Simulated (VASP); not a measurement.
# In16CuO24 (a cell with a defect) in VASP: single point with r2SCAN

Aim: the single point of In16CuO24 (a cell with a defect) with r2SCAN.

Everything below comes from runs of VASP 6.6.1. Logs are shortened: lines on timing, memory, paths and dates and some standing lists are left out, and cuts for length are marked.

## 1. The cell of the first run

The cell holds a defect, 41 atoms: a = 8.910 Å, b = 8.910 Å, c = 8.910 Å, α = 109.47°, β = 109.47°, γ = 109.47°.

## 2. Single point, r2SCAN

Contents of POSCAR:

```
In16CuO24
1.0
   -5.1442825100      5.1442825100      5.1442825100
    5.1442825100     -5.1442825100      5.1442825100
    5.1442825100      5.1442825100     -5.1442825100
In O Cu
16 24 1
Direct
    0.2842557200      0.5356031800      0.7476525400
    0.7208498600      0.4692936100      0.2527723500
    0.0033056400      0.5007238900     -0.0002085700
    0.0036209200      0.0017270400      0.5002184900
    0.7557753000      0.2890900500      0.5429472400
    0.2405036900      0.7045011700      0.4537958700
    0.7999116000      0.0351780300      0.7504564300
    0.2152440400      0.9658292200      0.2550188700
    0.5385086900      0.7485630600      0.2903493100
    0.7536427500      0.7834831700      0.0351010200
    0.5031460300      0.0011714900      0.0564223600
    0.5026209600      0.5010421700      0.4996813300
    0.2565641000      0.2201032600      0.9665781300
    0.4691662900      0.2637902700      0.7164531100
    0.9687526000      0.2477931200      0.2132079700
    0.0350382000      0.7506903900      0.7846376300
    0.5420404800      0.7748223900      0.5484524000
    0.7746922400      0.5460742100      0.5386039100
    0.5110622300      0.2353711300      0.9646811200
    0.7765742100      0.7296428700      0.2670837200
    0.2291163500      0.4556094600      0.4608783600
    0.2691366600      0.0100351600      0.0504552700
    0.4603631900      0.4632741400      0.2294846300
    0.9582670400      0.7277556200      0.9936905600
    0.7460611400      0.2351719300      0.2844624700
    0.9607739800      0.5010104200      0.2296592100
    0.2379496200      0.9622996900      0.5095643200
    0.0487717000      0.2726765200      0.0064437000
    0.0410725100      0.4962202700      0.7673594000
    0.7296022500      0.9932614700      0.9567961400
    0.2747818100      0.7352580400      0.2284160900
    1.0033492600      0.9588994700      0.7297944100
    0.7295410700      0.2663678100      0.7747950400
    0.2689436600      0.7748185300      0.7304620900
    0.2316874700      0.2752337000      0.7349472600
    0.4943228500      0.7582993100      0.0415934600
    0.0081232500      0.0439963800      0.2723046800
    0.7690899200      0.0386665800      0.4943117200
    0.5454333600      0.5435465500      0.7720689600
    0.4656819000      0.2295603100      0.4568178800
    0.5033216400      1.0011081800      0.7820959200
```

Contents of INCAR.step1:

```
SYSTEM = In16CuO24
PREC = Accurate
ENCUT = 580
ISMEAR = -1
SIGMA = 0.01
LREAL = Auto
LASPH = .TRUE.
NELM = 120
NBANDS = 208
NELECT = 362.0
GGA = PE
ALGO = Normal
EDIFF = 1E-5
LWAVE = .TRUE.
LCHARG = .FALSE.
GGA_COMPAT = .FALSE.
```

Contents of INCAR.step2:

```
SYSTEM = In16CuO24
PREC = Accurate
ENCUT = 580
EDIFF = 1E-6
ISMEAR = -1
SIGMA = 0.01
LREAL = Auto
LASPH = .TRUE.
NELM = 120
ALGO = Normal
ISIF = 2
LWAVE = .FALSE.
LCHARG = .FALSE.
METAGGA = R2SCAN
LMIXTAU = .TRUE.
NBANDS = 208
NELECT = 362.0
ISTART = 1
GGA_COMPAT = .FALSE.
```

Contents of KPOINTS:

```
Automatic mesh
0
Gamma
  1 1 1
  0.25 0.25 0.25
```

Potentials or basis: VASP PAW PBE potentials, release 64 (In_d, O, Cu).

Started as:

```bash
$ cat potpaw_PBE.64/In_d/POTCAR potpaw_PBE.64/O/POTCAR potpaw_PBE.64/Cu/POTCAR > POTCAR
$ cp INCAR.step1 INCAR
$ mpirun -np 1 vasp_std > vasp.out
$ cp INCAR.step2 INCAR
$ mpirun -np 1 vasp_std > vasp.out
```

OUTCAR:

```text
SYSTEM = In16CuO24
   PREC = Accurate
   ENCUT = 580
   EDIFF = 1E-6
   ISMEAR = -1
   LREAL = Auto
   LASPH = .TRUE.
   NELM = 120
   ISIF = 2
   METAGGA = R2SCAN
   NELECT = 362.0
   ISTART = 1

 ion  position               nearest neighbor table
   1  0.284  0.536  0.748-  29 2.15  35 2.16  34 2.23  21 2.23  39 2.24  36 2.26  14 3.34  12 3.40
                             6 3.41  16 3.41  10 3.44  11 3.46   5 3.88   3 3.89   4 3.89  13 3.91
   2  0.721  0.469  0.253-  26 2.15  20 2.15  18 2.23  23 2.24  19 2.25  25 2.27   9 3.38  12 3.39
                            13 3.41  11 3.42  15 3.44   5 3.45   6 3.81   4 3.88  10 3.89  16 3.89
   3  0.003  0.501  1.000-  29 2.20  26 2.20  24 2.20  31 2.21  33 2.21  28 2.22   6 3.31   5 3.33
                            16 3.39   8 3.40  15 3.40   7 3.40  10 3.88   1 3.89  13 3.89  14 3.90
   4  0.004  0.002  0.500-  37 2.20  32 2.20  20 2.20  38 2.21  27 2.21  35 2.22   7 3.31   8 3.33
                            10 3.39   9 3.40  13 3.40  14 3.40   2 3.88  15 3.89   1 3.89   6 3.90
   5  0.756  0.289  0.543-  25 2.16  38 2.18  29 2.21  33 2.22  40 2.25  18 2.25   3 3.33  14 3.38
                            16 3.38  12 3.40   7 3.40   2 3.45  11 3.56   1 3.88   4 3.91   9 3.96
   6  0.241  0.705  0.454-  26 2.18  27 2.19  21 2.21  31 2.22  34 2.23  17 2.31  41 2.68   3 3.31
                            15 3.34   8 3.38  12 3.40   9 3.40   1 3.41   2 3.81   4 3.90  16 3.94
   7  0.800  0.035  0.750-  32 2.18  17 2.19  28 2.21  38 2.22  30 2.23  33 2.31  41 2.68   4 3.31
                            13 3.34   9 3.38   3 3.40   5 3.40  15 3.41  16 3.81  12 3.90  10 3.94
   8  0.215  0.966  0.255-  22 2.15  40 2.18  37 2.21  27 2.22  31 2.25  24 2.25   4 3.33   6 3.38
                            10 3.38   3 3.40  14 3.40  16 3.45  11 3.56  15 3.88  12 3.91   5 3.96
   9  0.539  0.749  0.290-  36 2.16  31 2.18  23 2.21  17 2.22  38 2.25  20 2.25  12 3.33   7 3.38
[... 24 lines left out ...]
  26  0.961  0.501  0.230-   2 2.15   6 2.18   3 2.20  15 2.24
  27  0.238  0.962  0.510-   6 2.19   4 2.21   8 2.22  14 2.31
  28  0.049  0.273  0.006-  13 2.16   7 2.21   3 2.22  15 2.23
  29  0.041  0.496  0.767-   1 2.15   3 2.20   5 2.21  16 2.24
  30  0.730  0.993  0.957-  41 2.14   7 2.23  15 2.23  10 2.25  11 2.47
  31  0.275  0.735  0.228-   9 2.18   3 2.21   6 2.22   8 2.25
  32  0.003  0.959  0.730-  16 2.15   7 2.18   4 2.20  13 2.24
  33  0.730  0.266  0.775-  14 2.19   3 2.21   5 2.22   7 2.31
  34  0.269  0.775  0.730-  41 2.14   6 2.23   1 2.23  16 2.25  11 2.47
  35  0.232  0.275  0.735-   1 2.16  14 2.21   4 2.22  13 2.23
  36  0.494  0.758  0.042-  11 2.10   9 2.16   1 2.26  10 2.27
  37  0.008  0.044  0.272-  15 2.15   4 2.20   8 2.21  10 2.24
  38  0.769  0.039  0.494-   5 2.18   4 2.21   7 2.22   9 2.25
  39  0.545  0.544  0.772-  10 2.15  14 2.18  12 2.20   1 2.24
  40  0.466  0.230  0.457-   8 2.18  12 2.21  14 2.22   5 2.25
  41  0.503  0.001  0.782-  30 2.14  34 2.14  19 2.14  11 2.44   7 2.68   6 2.68  14 2.68

  LATTYP: Found a body centered cubic cell.
 ALAT       =    10.2885650200

  Lattice vectors:

 A1 = (  -5.1442825100,   5.1442825100,   5.1442825100)
 A2 = (   5.1442825100,  -5.1442825100,   5.1442825100)
 A3 = (   5.1442825100,   5.1442825100,  -5.1442825100)

Analysis of symmetry for initial positions (statically):
=====================================================================
 Subroutine PRICEL returns:
 Original cell was already a primitive cell.

 Routine SETGRP: Setting up the symmetry group for a
 body centered cubic supercell.

 Subroutine GETGRP returns: Found  1 space group operations
 (whereof  1 operations were pure point group operations)
 out of a pool of 48 trial point group operations.

The static configuration has the point symmetry C_1 .

Analysis of symmetry for dynamics (positions and initial velocities):
=====================================================================
 Subroutine PRICEL returns:
 Original cell was already a primitive cell.

 Routine SETGRP: Setting up the symmetry group for a
 body centered cubic supercell.

 Subroutine GETGRP returns: Found  1 space group operations
 (whereof  1 operations were pure point group operations)
 out of a pool of 48 trial point group operations.

The dynamic configuration has the point symmetry C_1 .

 Subroutine INISYM returns: Found  1 space group operations
 (whereof  1 operations are pure point group operations),
 and found     1 'primitive' translations

----------------------------------------------------------------------------------------

                                     Primitive cell

  volume of cell :     544.5458

[... 58 lines left out ...]
                 6           6
[... 33 lines left out ...]
                40          40
                41          41

----------------------------------------------------------------------------------------

 KPOINTS: Automatic mesh

Automatic generation of k-mesh.
 Grid dimensions read from file:
 generate k-points for:    1    1    1

 Generating k-lattice:

  Cartesian coordinates                     Fractional coordinates (reciprocal lattice)
     0.000000000  0.097195284  0.097195284     1.000000000  0.000000000  0.000000000
     0.097195284  0.000000000  0.097195284     0.000000000  1.000000000  0.000000000
     0.097195284  0.097195284  0.000000000     0.000000000  0.000000000  1.000000000

  Length of vectors
     0.137454889  0.137454889  0.137454889

  Shift w.r.t. Gamma in fractional coordinates (k-lattice)
     0.250000000  0.250000000  0.250000000

 Subroutine IBZKPT returns following result:
 ===========================================

 Found      1 irreducible k-points:

 Following reciprocal coordinates:
            Coordinates               Weight
  0.250000  0.250000  0.250000      2.000000
   k-points           NKPTS =      1   k-points in BZ     NKDIM =      1   number of bands    NBANDS=    208
   number of dos      NEDOS =    301   number of ions     NIONS =     41
   total plane-waves  NPLWV = 343000
   dimension x,y,z NGX =    70 NGY =   70 NGZ =   70
   dimension x,y,z NGXF=   140 NGYF=  140 NGZF=  140
   ions per type =              16  24   1
   NGX,Y,Z   is equivalent  to a cutoff of  13.06, 13.06, 13.06 a.u.
   NGXF,Y,Z  is equivalent  to a cutoff of  26.12, 26.12, 26.12 a.u.
 SYSTEM =  In16CuO24
   PREC   = accura    normal or accurate (medium, high low for compatibility)
   ISTART =      1    job   : 0-new  1-cont  2-samecut
   ICHARG =      0    charge: 1-file 2-atom 10-const
   ISPIN  =      1    spin polarized calculation?
   LNONCOLLINEAR =      F non collinear calculations
   LSORBIT =      F    spin-orbit coupling
   LASPH  =      T    aspherical Exc in radial PAW
   ENCUT  =  580.0 eV  42.63 Ry    6.53 a.u.  17.50 17.50 17.50*2*pi/ulx,y,z
   NELM   =    120;   NELMIN=  2; NELMDL=  0     # of ELM steps
   EDIFF  = 0.1E-05   stopping-criterion for ELM
   LREAL  =      T    real-space projection
   EDIFFG = 0.1E-04   stopping-criterion for IOM
   NSW    =      0    number of steps for IOM
   IBRION =     -1    ionic relax: 0-MD 1-quasi-New 2-CG
   NFREE  =      0    steps in history (QN), initial steepest desc. (CG)
   ISIF   =      2    stress and relaxation
   ISYM   =      2    0-nonsym 1-usesym 2-fastsym
   POTIM  = 0.5000    time-step for ionic-motion
   TEBEG  =    0.0;   TEEND  =   0.0 temperature during run
   PSTRESS=    0.0 pullay stress
   NELECT =     362.0000    total number of electrons
   NUPDOWN=      -1.0000    fix difference up-down
   EMIN   =  10.00;   EMAX   =-10.00  energy-range for DOS
   EFERMI =   0.00;   METHOD = LEGACY
   ISMEAR =    -1;   SIGMA  =   0.01  broadening in eV -4-tet -1-fermi 0-gaus
   EFERMI_NEDOS =   21; number of points for ismear=-14 and -15
   IALGO  =     38    algorithm
   IMIX   =      4    mixing-type and parameters
     AMIX     =   0.40;   BMIX     =  1.00
     AMIX_MAG =   1.60;   BMIX_MAG =  1.00
  volume/ion in A,a.u.               =      13.28        89.63
  Fermi-wavevector in a.u.,A,eV,Ry     =   1.428783  2.700008 27.775209  2.041420
  Thomas-Fermi vector in A             =   2.548807
   LORBIT       =      0    0 simple, 1 ext, 2 COOP (PROOUT), +10 PAW based schemes
   METAGGA = R2SCAN    functional components
   LHFCALC =     F    Hartree Fock is set to
   AEXX    =    0.0000 exact exchange contribution
   IVDW    =     0    specifies the selected vdW correction
   LEPSILON=     F    determine dielectric tensor
   LRPA    =     F    only Hartree local field effects (RPA)
 non-spin polarized calculation
  energy-cutoff  :      580.00
  volume of cell :      544.55
 maximum number of plane-waves:     17292
 NGX is ok and might be reduce to    70
   NGX = 35   NGY = 35   NGZ = 35

 number of electron     361.9999993 magnetization

 Free energy of the ion-electron system (eV)
  ---------------------------------------------------
  ext. energy  EPLUGINS =         0.00000000
  ---------------------------------------------------
  free energy    TOTEN  =      -594.12152170 eV

  energy without entropy =     -594.12152170  energy(sigma->0) =     -594.12152170

 E-fermi :   6.5412     XC(G=0): -11.5994

 val. band max:        6.2867958166   @ k =   0.2500   0.2500   0.2500
 cond. band min:       8.5193685411   @ k =   0.2500   0.2500   0.2500
 fundamental gap:      2.2325727244
 Fermi energy:         6.5412455710

 k-point     1 :       0.2500    0.2500    0.2500
  band No.  band energies     occupation
      1     -13.4680      2.00000
      2     -13.4199      2.00000
      3     -13.4137      2.00000
      4     -13.3295      2.00000
      5     -13.1539      2.00000
      6     -13.1205      2.00000
[... 185 lines left out ...]
    192      11.2151      0.00000
    193      11.2520      0.00000
 [bands above 193 left out]

------------------------ aborting loop because EDIFF is reached ----------------------------------------

  FORCE on cell =-STRESS in cart. coord.  units (eV):
  Direction    XX          YY          ZZ          XY          YZ          ZX
  --------------------------------------------------------------------------------------
  -------------------------------------------------------------------------------------
  Total      -21.9561971    -21.8987114    -21.9223997      1.0652764     -1.0267098     -1.0831192
  in kB      -64.6001132    -64.4309774    -64.5006735      3.1342848     -3.0208131     -3.1867823
  external PRESSURE =     -64.5105880 kB  Pullay stress =       0.0000000 kB

 VOLUME and BASIS-vectors are now :
 -----------------------------------------------------------------------------
  energy-cutoff  :      580.00
  volume of cell :      544.55
      direct lattice vectors                 reciprocal lattice vectors
    -5.144282510  5.144282510  5.144282510     0.000000000  0.097195284  0.097195284
     5.144282510 -5.144282510  5.144282510     0.097195284  0.000000000  0.097195284
     5.144282510  5.144282510 -5.144282510     0.097195284  0.097195284  0.000000000

 POSITION                                       TOTAL-FORCE (eV/Angst)
 -----------------------------------------------------------------------------------
      5.13914      2.55313      0.37145         0.009559      0.004930      0.000027
      0.00626      2.59441      4.82210        -0.002164     -0.001725     -0.008311
      7.70207      2.58435     -2.55034         0.000157     -0.006057     -0.005665
      2.56352      2.58301     -2.54575        -0.005710      0.002772     -0.000956
      0.39231      5.19383      2.58201         0.009091      0.006253      0.025142
      4.72139     -0.05248      2.52692        -0.008309      0.006058     -0.004555
[... 33 lines left out ...]
      1.13532      3.56468      1.22652         0.030402      0.029143     -0.022496
      1.43979      6.60685     -1.42839         0.037754      0.041179     -0.034730
 -----------------------------------------------------------------------------------
    total drift:                               -0.022125      0.029345     -0.002947

  FREE ENERGIE OF THE ION-ELECTRON SYSTEM (eV)
  ---------------------------------------------------
  free  energy   TOTEN  =      -594.1215217017 eV

  energy  without entropy=     -594.1215217017  energy(sigma->0) =     -594.12152170
```

Run time: 44 min. Hardware: 1 thread of AMD EPYC 9755, shared host; peak memory 0.82 GiB.

What came out:

- Free energy: -594.1215 eV
- Largest force: 0.135 eV/Å

Forces on the atoms (eV/Å):
```
In   0.010  0.005  0.000
In  -0.002 -0.002 -0.008
In   0.000 -0.006 -0.006
In  -0.006  0.003 -0.001
In   0.009  0.006  0.025
In  -0.008  0.006 -0.005
In   0.006  0.013  0.002
In   0.009 -0.021 -0.011
In  -0.029  0.008 -0.007
In   0.004 -0.005  0.002
In  -0.080 -0.078  0.075
In  -0.002  0.001  0.009
In  -0.005  0.006 -0.006
In   0.005 -0.004 -0.007
In   0.008 -0.003 -0.008
In   0.000 -0.003  0.004
O    0.021 -0.031  0.022
O   -0.007  0.018 -0.030
O   -0.020 -0.022 -0.038
O    0.030 -0.009 -0.016
O    0.022 -0.025  0.041
O   -0.057  0.046  0.000
O   -0.006  0.028  0.018
O    0.018  0.031  0.009
O   -0.001 -0.058 -0.045
O   -0.020  0.026  0.004
O   -0.022  0.018  0.030
O   -0.024 -0.041 -0.020
O    0.028 -0.018  0.006
O    0.039 -0.020  0.023
O    0.029  0.022 -0.030
O    0.025 -0.002  0.021
O   -0.028 -0.021 -0.019
O   -0.020  0.037  0.021
O   -0.042  0.021  0.026
O    0.046 -0.001  0.057
O   -0.016 -0.007 -0.029
O    0.021  0.030 -0.028
O   -0.002 -0.019 -0.024
O    0.030  0.029 -0.022
Cu   0.038  0.041 -0.035
```

Caveat: the k points lie up to 0.86 Å⁻¹ apart, too coarse for converged energies, forces and pressures; the cell carries a net charge on a neutralising background, which shifts energy and pressure; the cell is charged against a uniform background, so pressure and absolute levels hang on convention; the PAW data sets were made with another functional, which shifts forces and pressure a little; spin-orbit coupling is left out, which moves the levels of the heavy elements.
